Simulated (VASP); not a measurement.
# YSi23O47 (a cell with a defect) in VASP: single point with HSE06

Aim: the single point of YSi23O47 (a cell with a defect) with HSE06.

All numbers are computed with VASP 6.6.1; they aren't measurements. Logs are shortened: lines on timing, memory, paths and dates and some standing lists are left out, and cuts for length are marked.

### Step 1. The cell of the first run

The cell holds a defect, 71 atoms: a = 10.042 Å, b = 10.042 Å, c = 11.019 Å, α = 90.00°, β = 90.00°, γ = 120.00°.

### Step 2. Single point, HSE06, collinear spin

File POSCAR:

```
YSi23O47
1.0
   10.0416380600      0.0000000000      0.0000000000
   -5.0208190300      8.6963136500      0.0000000000
    0.0000000000      0.0000000000     11.0185484200
Si O Y
23 47 1
Direct
    0.0074343000      0.2418843300      0.1690286100
    0.2697398800      0.2679945600      0.0024754000
    0.2402231000     -0.0129000900      0.3196411100
   -0.0012985000      0.2267345700      0.6747195700
    0.2395320900      0.0062045500      0.8303346600
   -0.0096656000      0.7229450200      0.1648305400
    0.2583858100      0.7624329700     -0.0047013500
    0.2343091600      0.5206996700      0.3269209700
   -0.0011612400      0.7418338400      0.6688454000
    0.2593949500      0.7682118600      0.4991398000
    0.2323373100      0.4946857700      0.8333882500
    0.5056424500      0.2379045600      0.1652404100
    0.7676031100      0.2593965300      0.0002943600
    0.7414540400     -0.0009441600      0.3328459400
    0.5236178900      0.2360189800      0.6734718900
    0.7729665100      0.2552808300      0.5076195400
    0.7241686400     -0.0081655200      0.8346818200
    0.4981385900      0.7478525800      0.1583948500
    0.7562484200      0.7570227000      0.0001529300
    0.7347956700      0.4867741300      0.3407234300
    0.4900586500      0.7316003600      0.6656036900
    0.7539764700      0.7522425600      0.5012225800
    0.7479298300      0.4976748000      0.8402216800
    0.0755538300      0.3824500900      0.2663966600
    0.1436529700      0.2161026700      0.1128734500
    0.3008501400      0.4590373500      0.4295371600
    0.4308820200      0.2992345200      0.0645586800
    0.3718718600      0.0689810300      0.2166016000
    0.0690417400      0.3624866100      0.7787003700
    0.2959812500      0.4248148800      0.9379973500
    0.1230195100      0.1836906500      0.6282363400
    0.2126908000      0.1336914800      0.9003927000
    0.4784022200      0.3073179000      0.5623325400
    0.3752402400      0.0798895600      0.7284838800
    0.0758383300      0.8563126400      0.2696891200
    0.2975475600      0.9363831100      0.4404733900
    0.1218507700      0.7002027700      0.0980148700
    0.1986190900      0.6509935100      0.3839403600
    0.4237393100      0.8077542100      0.0557257000
    0.3590564600      0.5940564500      0.2169785600
    0.0784941600      0.8803307900      0.7672627100
    0.2844218600      0.9198798900      0.9338061800
    0.1278802200      0.7141497600      0.6025627700
    0.2063850900      0.6275320600      0.8944366100
    0.4158536700      0.7902920800      0.5605587300
    0.3598509500      0.5700977200      0.7250415300
    0.5712179500      0.3564120700      0.2800729000
    0.7954140500      0.4113763300      0.4418049800
    0.6406390300      0.2151113800      0.1078855800
    0.7087104200      0.1219630300      0.4028419200
    0.9244582900      0.2780583900      0.0581553400
    0.8868811200      0.0843877600      0.2396145400
    0.5906834700      0.3578762600      0.7861051200
    0.8121273200      0.4254709200      0.9419842600
    0.6541317700      0.1971958900      0.6225452400
    0.6951970300      0.1198515200      0.9021146100
    0.9383627900      0.2883779700      0.5597695200
    0.8526139700      0.0727053200      0.7304093100
    0.5854635500      0.8827435700      0.2595002300
    0.7876055200      0.9079498000      0.4306379500
    0.6188340000      0.7032716900      0.0991750800
    0.7031533700      0.6150555800      0.4021924300
    0.9124767500      0.7871886000      0.0693667800
    0.8628832700      0.5658431000      0.2318110100
    0.5642284300      0.8606927900      0.7729472800
    0.7857113000      0.9141746200      0.9344209500
    0.6211129600      0.7041191700      0.6033562000
    0.7078221400      0.6208043800      0.9011230800
    0.9142977500      0.7893364500      0.5658898800
    0.8775864800      0.5820305900      0.7351446600
    0.2729716000      0.2518459500      0.4846738600
```

File INCAR.step1:

```
PREC = Accurate
ENCUT = 520
EDIFF = 1E-5
ISMEAR = -1
SIGMA = 0.01
LREAL = Auto
LASPH = T
NELM = 200
ALGO = Normal
ISIF = 2
LWAVE = T
ISPIN = 2
MAGMOM = 0 0 0.07 0 0 0 0 0 0 0 0 0 0 0 0 0 0 0 0 0 0 0 0 0 0 0 0 0.08 0 0 0 0 0 0 0.04 0.06 0 0 0 0 0 0 0 0 0 0 0 0 0 0 0 0 0 0 0 0 0 0 0 0 0 0 0 0 0 0 0 0 0 0 0.03
LORBIT = 11
NUPDOWN = 1.0
LMAXMIX = 4
GGA = PE
NBANDS = 238
GGA_COMPAT = F
NCORE = 2
```

File INCAR.step2:

```
PREC = Accurate
ENCUT = 520
EDIFF = 1E-6
ISMEAR = -1
SIGMA = 0.01
LREAL = Auto
LASPH = T
NELM = 200
ALGO = Normal
ISIF = 2
LWAVE = F
LCHARG = T
ISPIN = 2
MAGMOM = 0 0 0.07 0 0 0 0 0 0 0 0 0 0 0 0 0 0 0 0 0 0 0 0 0 0 0 0 0.08 0 0 0 0 0 0 0.04 0.06 0 0 0 0 0 0 0 0 0 0 0 0 0 0 0 0 0 0 0 0 0 0 0 0 0 0 0 0 0 0 0 0 0 0 0.03
LORBIT = 11
NUPDOWN = 1.0
LMAXMIX = 4
GGA = PE
LHFCALC = T
HFSCREEN = 0.2079
PRECFOCK = Fast
LELF = T
LVHAR = T
ISTART = 1
NBANDS = 238
GGA_COMPAT = F
```

File KPOINTS:

```
Automatic mesh
0
Gamma
  1 1 1
```

Potentials or basis: VASP PAW PBE potentials, release 64 (Si, O, Y_sv).

On the command line:

```console
$ cat potpaw_PBE.64/Si/POTCAR potpaw_PBE.64/O/POTCAR potpaw_PBE.64/Y_sv/POTCAR > POTCAR
$ cp INCAR.step1 INCAR
$ mpirun -np 8 vasp_gam > vasp.out
$ cp INCAR.step2 INCAR
$ mpirun -np 8 vasp_gam > vasp.out
```

OUTCAR:

```text
PREC = Accurate
   ENCUT = 520
   EDIFF = 1E-6
   ISMEAR = -1
   LREAL = Auto
   LASPH = T
   NELM = 200
   ISIF = 2
   ISPIN = 2
   LORBIT = 11
   NUPDOWN = 1.0
   GGA = PE
   LHFCALC = T
   HFSCREEN = 0.2079
   PRECFOCK = Fast
   ISTART = 1

 ion  position               nearest neighbor table
   1  0.007  0.242  0.169-  51 1.62  24 1.63  52 1.63  25 1.64   8 3.11   2 3.11  13 3.12  14 3.13

   2  0.270  0.268  0.002-  30 1.62  32 1.62  27 1.64  25 1.64  12 3.10  11 3.11   1 3.11   5 3.13

   3  0.240  0.987  0.320-  35 1.61  28 1.62  36 1.63  10 3.03   6 3.10  71 3.10  12 3.10
   4  0.999  0.227  0.675-  31 1.60  58 1.63  29 1.65  57 1.65  16 3.04  11 3.08  17 3.13  71 3.37

   5  0.240  0.006  0.830-  42 1.63  41 1.63  32 1.63  34 1.63   9 3.10   7 3.13   2 3.13  15 3.14

   6  0.990  0.723  0.165-  63 1.62  37 1.62  64 1.63  35 1.65   3 3.10  19 3.12   7 3.13  20 3.14
[... 80 lines left out ...]
  69  0.914  0.789  0.566-  22 1.62   9 1.62
  70  0.878  0.582  0.735-   9 1.62  23 1.63
  71  0.273  0.252  0.485-  33 2.04  26 2.05  31 2.05   3 3.10  15 3.33   4 3.37   8 3.39

  LATTYP: Found a hexagonal cell.
 ALAT       =    10.0416380600
 C/A-ratio  =     1.0972859562

  Lattice vectors:

 A1 = (  10.0416380600,   0.0000000000,   0.0000000000)
 A2 = (  -5.0208190300,   8.6963136500,   0.0000000000)
 A3 = (   0.0000000000,   0.0000000000,  11.0185484200)

Analysis of symmetry for initial positions (statically):
=====================================================================
 Subroutine PRICEL returns:
 Original cell was already a primitive cell.

 Routine SETGRP: Setting up the symmetry group for a
 hexagonal supercell.

 Subroutine GETGRP returns: Found  1 space group operations
 (whereof  1 operations were pure point group operations)
 out of a pool of 24 trial point group operations.

The static configuration has the point symmetry C_1 .

Analysis of symmetry for dynamics (positions and initial velocities):
=====================================================================
 Subroutine PRICEL returns:
 Original cell was already a primitive cell.

 Routine SETGRP: Setting up the symmetry group for a
 hexagonal supercell.

 Subroutine GETGRP returns: Found  1 space group operations
 (whereof  1 operations were pure point group operations)
 out of a pool of 24 trial point group operations.

The dynamic configuration has the point symmetry C_1 .

Analysis of structural, dynamic, and magnetic symmetry:
=====================================================================
 Subroutine PRICEL returns:
 Original cell was already a primitive cell.

 Routine SETGRP: Setting up the symmetry group for a
 hexagonal supercell.

 Subroutine GETGRP returns: Found  1 space group operations
 (whereof  1 operations were pure point group operations)
 out of a pool of 24 trial point group operations.

The overall configuration has the point symmetry C_1 .

 Subroutine INISYM returns: Found  1 space group operations
 (whereof  1 operations are pure point group operations),
 and found     1 'primitive' translations

----------------------------------------------------------------------------------------

                                     Primitive cell

[... 218 lines left out ...]
   EFERMI =   0.00;   METHOD = LEGACY
   ISMEAR =    -1;   SIGMA  =   0.01  broadening in eV -4-tet -1-fermi 0-gaus
   EFERMI_NEDOS =   21; number of points for ismear=-14 and -15
   IALGO  =     38    algorithm
   IMIX   =      1    mixing-type and parameters
     AMIX     =   0.40;   BMIX     =  1.00
     AMIX_MAG =   1.60;   BMIX_MAG =  1.00
  volume/ion in A,a.u.               =      13.55        91.45
  Fermi-wavevector in a.u.,A,eV,Ry     =   1.206351  2.279673 19.800324  1.455283
  Thomas-Fermi vector in A             =   2.342021
   LORBIT       =     11    0 simple, 1 ext, 2 COOP (PROOUT), +10 PAW based schemes
   GGA     = PE    functional components
   LHFCALC =     T    Hartree Fock is set to
   PRECFOCK=fast      Normal, Fast or Accurate (Low or Medium for compatibility)
   ENCUT4O =  -1.0   cutoff for four orbital integrals eV
   NKREDX  =     1    reduce k-point grid by
   NKREDY  =     1    reduce k-point grid by
   NKREDZ  =     1    reduce k-point grid by
   AEXX    =    0.2500 exact exchange contribution
   HFSCREEN=    0.2079 screening length (either q_TF or 0.3 A-1)
   HFSCREENC=   0.2079 screening length for correlation (either q_TF or 0.3 A-1)
   ENCUTFOCK=  -1.0 apply spherical cutoff to Coloumb kernel
   IVDW    =     0    specifies the selected vdW correction
   LEPSILON=     F    determine dielectric tensor
   LRPA    =     F    only Hartree local field effects (RPA)
 spin polarized calculation
  energy-cutoff  :      520.00
  volume of cell :      962.20
 maximum number of plane-waves:     12960
 NGX is ok and might be reduce to    80
  NGX = 40; NGY = 40; NGZ = 42

 number of electron     384.9999990 magnetization       1.0000000

 Free energy of the ion-electron system (eV)
  ---------------------------------------------------
  ext. energy  EPLUGINS =         0.00000000
  ---------------------------------------------------
  free energy    TOTEN  =      -687.84311825 eV

  energy without entropy =     -687.84311825  energy(sigma->0) =     -687.84311825

 E-fermi :   0.1796     XC(G=0):  -7.3797

 val. band max:        0.7885264646   @ k =   0.0000   0.0000   0.0000
 cond. band min:       4.0047120841   @ k =   0.0000   0.0000   0.0000
 fundamental gap:      3.2161856195
 Fermi energy:         1.1612375962

 spin component 1

 k-point     1 :       0.0000    0.0000    0.0000
  band No.  band energies     occupation
      1     -41.9320      1.00000
      2     -21.5929      1.00000
      3     -21.4944      1.00000
      4     -21.4019      1.00000
      5     -21.2626      1.00000
      6     -21.1972      1.00000
[... 196 lines left out ...]
    203       9.3119      0.00000
    204       9.3783      0.00000
 Fermi energy:         0.1795631617

 spin component 2

 k-point     1 :       0.0000    0.0000    0.0000
  band No.  band energies     occupation
      1     -41.8728      1.00000
      2     -21.5545      1.00000
      3     -21.4689      1.00000
      4     -21.3760      1.00000
      5     -21.1930      1.00000
      6     -21.1695      1.00000
[... 196 lines left out ...]
    203       9.4024      0.00000
    204       9.4265      0.00000
 [bands above 204 left out]

------------------------ aborting loop because EDIFF is reached ----------------------------------------

  FORCE on cell =-STRESS in cart. coord.  units (eV):
  Direction    XX          YY          ZZ          XY          YZ          ZX
  --------------------------------------------------------------------------------------
  -------------------------------------------------------------------------------------
  Total      -25.2695915    -29.0271149    -25.4313230     -3.3315710      0.4487372      1.5351910
  in kB      -42.0769895    -48.3337299    -42.3462925     -5.5474771      0.7472029      2.5562826
  external PRESSURE =     -44.2523373 kB  Pullay stress =       0.0000000 kB

 VOLUME and BASIS-vectors are now :
 -----------------------------------------------------------------------------
  energy-cutoff  :      520.00
  volume of cell :      962.20
      direct lattice vectors                 reciprocal lattice vectors
    10.041638060  0.000000000  0.000000000     0.099585346  0.057495626  0.000000000
    -5.020819030  8.696313650  0.000000000     0.000000000  0.114991253  0.000000000
     0.000000000  0.000000000 11.018548420     0.000000000  0.000000000  0.090756056

 POSITION                                       TOTAL-FORCE (eV/Angst)
 -----------------------------------------------------------------------------------
     -1.13980      2.10350      1.86245        -0.019138     -0.009558     -0.029122
      1.36308      2.33056      0.02728         0.030549      0.037973     -0.015339
     -2.54382      8.58413      3.52198         0.265036     -0.314581     -0.162225
      8.89021      1.97175      7.43443         0.056359     -0.059136     -0.014036
      2.37414      0.05396      9.14908        -0.022432     -0.026481      0.031353
      6.31480      6.28696      1.81619         0.031751      0.024607      0.044314
[... 63 lines left out ...]
      5.89014      5.06152      8.10023        -0.197920      0.233219      0.166354
      1.47661      2.19013      5.34040         0.028285      0.237079      0.240632
 -----------------------------------------------------------------------------------
    total drift:                               -0.004025     -0.010455     -0.008054

  FREE ENERGIE OF THE ION-ELECTRON SYSTEM (eV)
  ---------------------------------------------------
  free  energy   TOTEN  =      -687.8431182548 eV

  energy  without entropy=     -687.8431182548  energy(sigma->0) =     -687.84311825

 total charge

# of ion       s       p       d       f       tot
--------------------------------------------------
    1        0.644   0.983   0.000   0.000   1.627
    2        0.641   0.972   0.000   0.000   1.613
    3        0.686   0.949   0.000   0.000   1.635
    4        0.654   0.992   0.000   0.000   1.646
    5        0.641   0.976   0.000   0.000   1.617
    6        0.640   0.971   0.000   0.000   1.611
[... 63 lines left out ...]
   70        1.552   3.714   0.000   0.000   5.267
   71        2.204   6.495   1.166   0.187  10.052
--------------------------------------------------
tot         90.133 203.098   1.166   0.187 294.584

 magnetization (x)

# of ion       s       p       d       f       tot
--------------------------------------------------
    1        0.000  -0.000   0.000   0.000  -0.000
    2        0.000   0.000   0.000   0.000   0.000
    3        0.074   0.123   0.000   0.000   0.197
    4       -0.000  -0.000   0.000   0.000  -0.000
    5        0.000  -0.000   0.000   0.000   0.000
    6        0.002   0.004   0.000   0.000   0.006
[... 63 lines left out ...]
   70        0.000  -0.000   0.000   0.000   0.000
   71        0.017   0.052   0.055   0.003   0.126
--------------------------------------------------
tot          0.124   0.341   0.055   0.003   0.522
```

Run time: 19 min. Hardware: 8 MPI ranks of Intel Xeon Platinum 8375C at 2.90GHz (Ice Lake), shared host; peak memory 0.77 GiB.

What came out:

| Property | Result |
| --- | --- |
| Free energy | -687.8431 eV |
| Pressure | -4.4 GPa |
| Largest force | 0.502 eV/Å |
| Net moment | 1.00 μB per cell |
| Site moments | Si -0.00, +0.00, +0.20, +0.01 (each value once); O +0.00, -0.00, +0.07, +0.04, +0.06 (each value once); Y +0.13 μB |
| Valence electrons inside the program's atomic spheres | Si 1.63, 1.61, 1.64, 1.65, 1.62, 1.66, 1.60 (each value once); O 5.26, 5.25, 5.20, 5.24, 5.19, 5.27, 5.23, 5.28 (each value once); Y 10.05 |

Forces in eV/Å, atoms in the order of the input:
```
Si  -0.019 -0.010 -0.029
Si   0.031  0.038 -0.015
Si   0.265 -0.315 -0.162
Si   0.056 -0.059 -0.014
Si  -0.022 -0.026  0.031
Si   0.032  0.025  0.044
Si   0.004  0.031 -0.021
Si   0.005  0.020  0.008
Si   0.021 -0.025 -0.021
Si   0.011  0.052  0.001
Si  -0.037  0.015 -0.008
Si   0.024 -0.069  0.003
Si   0.032  0.020  0.030
Si  -0.020 -0.013  0.019
Si  -0.031  0.025 -0.037
Si   0.024  0.025 -0.017
Si  -0.018  0.013 -0.036
Si  -0.016 -0.049  0.000
Si   0.010 -0.008 -0.001
Si  -0.029  0.024  0.019
Si   0.016 -0.037 -0.034
Si   0.014  0.014  0.006
Si  -0.033 -0.014  0.002
O    0.345 -0.062 -0.156
O   -0.157  0.257 -0.173
O   -0.325 -0.023 -0.382
O   -0.121 -0.311  0.172
O   -0.208  0.247  0.224
O    0.354 -0.017 -0.163
O   -0.190 -0.286 -0.141
O   -0.428  0.221  0.007
O    0.291  0.049  0.136
O    0.134 -0.328  0.356
O   -0.128  0.244  0.187
O    0.333  0.046 -0.180
O   -0.192 -0.331 -0.256
O   -0.129  0.280 -0.137
O    0.371 -0.014  0.207
O   -0.108 -0.348  0.168
O   -0.117  0.277  0.170
O    0.331 -0.061 -0.153
O   -0.155 -0.239 -0.169
O   -0.132  0.294 -0.154
O    0.290  0.042  0.166
O   -0.163 -0.269  0.165
O   -0.171  0.262  0.204
O    0.307 -0.008 -0.194
O   -0.189 -0.256 -0.141
O   -0.151  0.238 -0.183
O    0.354  0.042  0.129
O   -0.155 -0.193  0.222
O   -0.231  0.239  0.081
O    0.329  0.047 -0.212
O   -0.248 -0.290 -0.158
O   -0.174  0.302 -0.241
O    0.349  0.066  0.123
O   -0.213 -0.305  0.221
O   -0.109  0.212  0.217
O    0.299 -0.077 -0.099
O   -0.197 -0.193 -0.124
O   -0.105  0.343 -0.168
O    0.304  0.051  0.148
O   -0.103 -0.323  0.107
O   -0.160  0.247  0.146
O    0.318 -0.012 -0.169
O   -0.204 -0.260 -0.122
O   -0.113  0.270 -0.162
O    0.320  0.066  0.157
O   -0.100 -0.284  0.152
O   -0.198  0.233  0.166
Y    0.028  0.237  0.241
```

Stress tensor (GPa, compression positive):
```
-4.21 -0.55  0.26
-0.55 -4.83  0.07
 0.26  0.07 -4.23
```

Caveat: the k points lie up to 0.72 Å⁻¹ apart; the PAW data sets were made with another functional, which shifts forces and pressure a little; the total moment is fixed, so each spin has its own Fermi level and the state may be an excited one.
